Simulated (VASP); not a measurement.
# Si (Fd-3m) in VASP: further runs

The runs below take Si through single point, with PBE.

Everything below comes from runs of VASP 6.6.1. Logs are shortened: lines on timing, memory, paths and dates and some standing lists are left out, and cuts for length are marked.

### 1 The cell of the first run

Symmetry: Fd-3m, No. 227, cubic system. The conventional cell has a = 5.320 Å, b = 5.320 Å, c = 5.320 Å, α = 90.00°, β = 90.00°, γ = 90.00°. Within 3.0 Å of Si (site symmetry -43m) lie 4 Si at 2.30 Å.

### 2 Single point, PBE

INCAR

```
SYSTEM = Si
  ALGO = Normal
  EDIFF = 1E-6
  ENCUT = 500
  GGA = PE
  GGA_COMPAT = .FALSE.
  ISIF = 2
  ISMEAR = 0
  LASPH = .TRUE.
  LCHARG = .FALSE.
  LREAL = .FALSE.
  LWAVE = .FALSE.
  NBANDS = 11
  NELM = 120
  PREC = Accurate
  SIGMA = 0.01
```

KPOINTS

```
k-points
0
G
  12 12 12
  0 0 0
```

POSCAR

```
Si
1.0
    0.0000000000      2.6600660782      2.6600660782
    2.6600660782      0.0000000000      2.6600660782
    2.6600660782      2.6600660782      0.0000000000
Si
2
Direct
    0.0000000000      0.0000000000      0.0000000000
    0.2500000000      0.2500000000      0.2500000000
```

Potentials or basis: VASP PAW PBE potentials, release 64 (Si).

On the command line:

```console
cat potpaw_PBE.64/Si/POTCAR > POTCAR
mpirun -np 1 vasp_std > vasp.out
```

OUTCAR:

```text
SYSTEM = Si
   EDIFF = 1E-6
   ENCUT = 500
   GGA = PE
   ISIF = 2
   ISMEAR = 0
   LASPH = .TRUE.
   LREAL = .FALSE.
   NELM = 120
   PREC = Accurate

 ion  position               nearest neighbor table
   1  0.000  0.000  0.000-   2 2.30   2 2.30   2 2.30   2 2.30
   2  0.250  0.250  0.250-   1 2.30   1 2.30   1 2.30   1 2.30

  LATTYP: Found a face centered cubic cell.
 ALAT       =     5.3201321564

  Lattice vectors:

 A1 = (   0.0000000000,   2.6600660782,   2.6600660782)
 A2 = (   2.6600660782,   0.0000000000,   2.6600660782)
 A3 = (   2.6600660782,   2.6600660782,   0.0000000000)

Analysis of symmetry for initial positions (statically):
=====================================================================
 Subroutine PRICEL returns:
 Original cell was already a primitive cell.

 Routine SETGRP: Setting up the symmetry group for a
 face centered cubic supercell.

 Subroutine GETGRP returns: Found 48 space group operations
 (whereof 24 operations were pure point group operations)
 out of a pool of 48 trial point group operations.

The static configuration has the point symmetry T_d .
 The point group associated with its full space group is O_h .

Analysis of symmetry for dynamics (positions and initial velocities):
=====================================================================
 Subroutine PRICEL returns:
 Original cell was already a primitive cell.

 Routine SETGRP: Setting up the symmetry group for a
 face centered cubic supercell.

 Subroutine GETGRP returns: Found 48 space group operations
 (whereof 24 operations were pure point group operations)
 out of a pool of 48 trial point group operations.

The dynamic configuration has the point symmetry T_d .
 The point group associated with its full space group is O_h .

 Subroutine INISYM returns: Found 48 space group operations
 (whereof 24 operations are pure point group operations),
 and found     1 'primitive' translations

----------------------------------------------------------------------------------------

                                     Primitive cell

  volume of cell :      37.6450

  direct lattice vectors                    reciprocal lattice vectors
     0.000000000  2.660066078  2.660066078    -0.187965255  0.187965255  0.187965255
     2.660066078  0.000000000  2.660066078     0.187965255 -0.187965255  0.187965255
     2.660066078  2.660066078  0.000000000     0.187965255  0.187965255 -0.187965255

  length of vectors
     3.761901525  3.761901525  3.761901525     0.325565373  0.325565373  0.325565373

  position of ions in fractional coordinates (direct lattice)
     0.000000000  0.000000000  0.000000000
     0.250000000  0.250000000  0.250000000

  ion indices of the primitive-cell ions
   primitive index   ion index
                 1           1
                 2           2

----------------------------------------------------------------------------------------

 KPOINTS: k-points

Automatic generation of k-mesh.
 Grid dimensions read from file:
 generate k-points for:   12   12   12

 Generating k-lattice:

  Cartesian coordinates                     Fractional coordinates (reciprocal lattice)
    -0.015663771  0.015663771  0.015663771     0.083333333  0.000000000  0.000000000
     0.015663771 -0.015663771  0.015663771     0.000000000  0.083333333  0.000000000
     0.015663771  0.015663771 -0.015663771     0.000000000  0.000000000  0.083333333

  Length of vectors
     0.027130448  0.027130448  0.027130448

  Shift w.r.t. Gamma in fractional coordinates (k-lattice)
     0.000000000  0.000000000  0.000000000

 Subroutine IBZKPT returns following result:
 ===========================================

 Found     72 irreducible k-points:

 Following reciprocal coordinates:
            Coordinates               Weight
  0.000000  0.000000  0.000000      1.000000
  0.083333  0.000000  0.000000      8.000000
  0.166667  0.000000  0.000000      8.000000
  0.250000  0.000000  0.000000      8.000000
  0.333333  0.000000  0.000000      8.000000
  0.416667  0.000000  0.000000      8.000000
[... 16 lines left out ...]
  0.500000  0.166667  0.000000     24.000000
 -0.416667  0.166667  0.000000     24.000000
 [... further k-points ...]
   k-points           NKPTS =     72   k-points in BZ     NKDIM =     72   number of bands    NBANDS=     11
   number of dos      NEDOS =    301   number of ions     NIONS =      2
   total plane-waves  NPLWV =  21952
   dimension x,y,z NGX =    28 NGY =   28 NGZ =   28
   dimension x,y,z NGXF=    56 NGYF=   56 NGZF=   56
   ions per type =               2
   NGX,Y,Z   is equivalent  to a cutoff of  12.37, 12.37, 12.37 a.u.
   NGXF,Y,Z  is equivalent  to a cutoff of  24.75, 24.75, 24.75 a.u.
 SYSTEM =  Si
   PREC   = accura    normal or accurate (medium, high low for compatibility)
   ISTART =      0    job   : 0-new  1-cont  2-samecut
   ICHARG =      2    charge: 1-file 2-atom 10-const
   ISPIN  =      1    spin polarized calculation?
   LNONCOLLINEAR =      F non collinear calculations
   LSORBIT =      F    spin-orbit coupling
   LASPH  =      T    aspherical Exc in radial PAW
   ENCUT  =  500.0 eV  36.75 Ry    6.06 a.u.   6.86  6.86  6.86*2*pi/ulx,y,z
   NELM   =    120;   NELMIN=  2; NELMDL= -5     # of ELM steps
   EDIFF  = 0.1E-05   stopping-criterion for ELM
   LREAL  =      F    real-space projection
   EDIFFG = 0.1E-04   stopping-criterion for IOM
   NSW    =      0    number of steps for IOM
   IBRION =     -1    ionic relax: 0-MD 1-quasi-New 2-CG
   NFREE  =      0    steps in history (QN), initial steepest desc. (CG)
   ISIF   =      2    stress and relaxation
   ISYM   =      2    0-nonsym 1-usesym 2-fastsym
   POTIM  = 0.5000    time-step for ionic-motion
   TEBEG  =    0.0;   TEEND  =   0.0 temperature during run
   PSTRESS=    0.0 pullay stress
   NELECT =       8.0000    total number of electrons
   NUPDOWN=      -1.0000    fix difference up-down
   EMIN   =  10.00;   EMAX   =-10.00  energy-range for DOS
   EFERMI =   0.00;   METHOD = LEGACY
   ISMEAR =     0;   SIGMA  =   0.01  broadening in eV -4-tet -1-fermi 0-gaus
   EFERMI_NEDOS =   21; number of points for ismear=-14 and -15
   IALGO  =     38    algorithm
   IMIX   =      4    mixing-type and parameters
     AMIX     =   0.40;   BMIX     =  1.00
     AMIX_MAG =   1.60;   BMIX_MAG =  1.00
  volume/ion in A,a.u.               =      18.82       127.02
  Fermi-wavevector in a.u.,A,eV,Ry     =   0.976943  1.846154 12.985631  0.954417
  Thomas-Fermi vector in A             =   2.107601
   LORBIT       =      0    0 simple, 1 ext, 2 COOP (PROOUT), +10 PAW based schemes
   GGA     = PE    functional components
   LHFCALC =     F    Hartree Fock is set to
   AEXX    =    0.0000 exact exchange contribution
   IVDW    =     0    specifies the selected vdW correction
   LEPSILON=     F    determine dielectric tensor
   LRPA    =     F    only Hartree local field effects (RPA)
 non-spin polarized calculation
 Gauss-broadening in eV      SIGMA  =   0.01
  energy-cutoff  :      500.00
  volume of cell :       37.64
 maximum number of plane-waves:       982
   NGX = 13   NGY = 13   NGZ = 13

 number of electron       8.0000000 magnetization

 Free energy of the ion-electron system (eV)
  ---------------------------------------------------
  ext. energy  EPLUGINS =         0.00000000
  ---------------------------------------------------
  free energy    TOTEN  =       -10.76721243 eV

  energy without entropy =      -10.76721243  energy(sigma->0) =      -10.76721243

 E-fermi :   6.5595     XC(G=0):  -9.6529

 val. band max:        6.4678946472   @ k =   0.0000   0.0000   0.0000
 cond. band min:       6.9226957063   @ k =   0.4167   0.4167   0.0000
 fundamental gap:      0.4548010591
 Fermi energy:         6.5595161805

 k-point     1 :       0.0000    0.0000    0.0000
  band No.  band energies     occupation
      1      -5.9258      2.00000
      2       6.4679      2.00000
      3       6.4679      2.00000
      4       6.4679      2.00000
      5       9.0565      0.00000
      6       9.0565      0.00000
      7       9.0565      0.00000
      8      10.5689      0.00000
      9      14.2161      0.00000
     10      14.2161      0.00000
     11      14.6785      0.00000

 k-point     2 :       0.0833    0.0000    0.0000
  band No.  band energies     occupation
      1      -5.8298      2.00000
      2       5.6035      2.00000
      3       6.3147      2.00000
      4       6.3147      2.00000
      5       9.1830      0.00000
      6       9.2819      0.00000
      7       9.2819      0.00000
      8      11.1441      0.00000
      9      13.9328      0.00000
     10      13.9328      0.00000
     11      15.0815      0.00000

 k-point     3 :       0.1667    0.0000    0.0000
  band No.  band energies     occupation
      1      -5.5448      2.00000
      2       4.0337      2.00000
      3       5.9916      2.00000
      4       5.9916      2.00000
      5       9.0078      0.00000
      6       9.7381      0.00000
      7       9.7381      0.00000
      8      12.4964      0.00000
      9      13.5498      0.00000
     10      13.5498      0.00000
     11      15.8241      0.00000

 k-point     4 :       0.2500    0.0000    0.0000
  band No.  band energies     occupation
      1      -5.0812      2.00000
      2       2.4213      2.00000
      3       5.6693      2.00000
      4       5.6693      2.00000
      5       8.7076      0.00000
      6      10.0210      0.00000
      7      10.0210      0.00000
      8      13.6855      0.00000
      9      13.6855      0.00000
     10      13.9084      0.00000
     11      15.6831      0.00000
[... 239 lines left out ...]
 k-point    22 :       0.4167    0.1667    0.0000
  band No.  band energies     occupation
      1      -3.9064      2.00000
      2       0.6230      2.00000
      3       3.9312      2.00000
      4       4.5329      2.00000
      5       8.4620      0.00000
      6      10.9084      0.00000
      7      11.4399      0.00000
      8      11.6262      0.00000
      9      16.5728      0.00000
     10      16.8434      0.00000
     11      17.9283      0.00000

 k-point    23 :       0.5000    0.1667    0.0000
  band No.  band energies     occupation
      1      -3.2754      2.00000
      2      -0.3790      2.00000
      3       3.5672      2.00000
      4       4.5936      2.00000
      5       8.5034      0.00000
      6      10.7517      0.00000
      7      11.1359      0.00000
      8      13.0655      0.00000
      9      16.1132      0.00000
     10      17.1454      0.00000
     11      18.6529      0.00000

 k-point    24 :      -0.4167    0.1667    0.0000
  band No.  band energies     occupation
      1      -3.1485      2.00000
      2      -0.5541      2.00000
      3       3.3360      2.00000
      4       4.7912      2.00000
      5       8.6754      0.00000
      6      10.6876      0.00000
      7      10.8965      0.00000
      8      14.6889      0.00000
      9      15.3106      0.00000
     10      15.4011      0.00000
     11      17.9477      0.00000

 [... further k-points ...]
[... 5 lines left out ...]
  --------------------------------------------------------------------------------------
  -------------------------------------------------------------------------------------
  Total        2.0582629      2.0582629      2.0582629     -0.0000000     -0.0000000      0.0000000
  in kB       87.6000094     87.6000094     87.6000094     -0.0000000     -0.0000000      0.0000000
  external PRESSURE =      87.6000094 kB  Pullay stress =       0.0000000 kB

 VOLUME and BASIS-vectors are now :
 -----------------------------------------------------------------------------
  energy-cutoff  :      500.00
  volume of cell :       37.64
      direct lattice vectors                 reciprocal lattice vectors
     0.000000000  2.660066078  2.660066078    -0.187965255  0.187965255  0.187965255
     2.660066078  0.000000000  2.660066078     0.187965255 -0.187965255  0.187965255
     2.660066078  2.660066078  0.000000000     0.187965255  0.187965255 -0.187965255

 POSITION                                       TOTAL-FORCE (eV/Angst)
 -----------------------------------------------------------------------------------
      0.00000      0.00000      0.00000        -0.000000     -0.000000     -0.000000
      1.33003      1.33003      1.33003         0.000000      0.000000      0.000000
 -----------------------------------------------------------------------------------
    total drift:                                0.000000      0.000000     -0.000000

  FREE ENERGIE OF THE ION-ELECTRON SYSTEM (eV)
  ---------------------------------------------------
  free  energy   TOTEN  =       -10.7672124297 eV

  energy  without entropy=      -10.7672124297  energy(sigma->0) =      -10.76721243
```

It took 36 s on 1 thread of Intel Xeon 8259CL, shared host; peak memory 0.16 GiB.

Results:

| Quantity | Value |
| --- | --- |
| Free energy | -10.7672 eV |
| Pressure | 8.8 GPa |
| Band gap on the k mesh | 0.45 eV (least direct gap 2.59 eV) |

Caveat: the cell stands under pressure. A k mesh can miss the band edges.

[end of part 1 of 2]
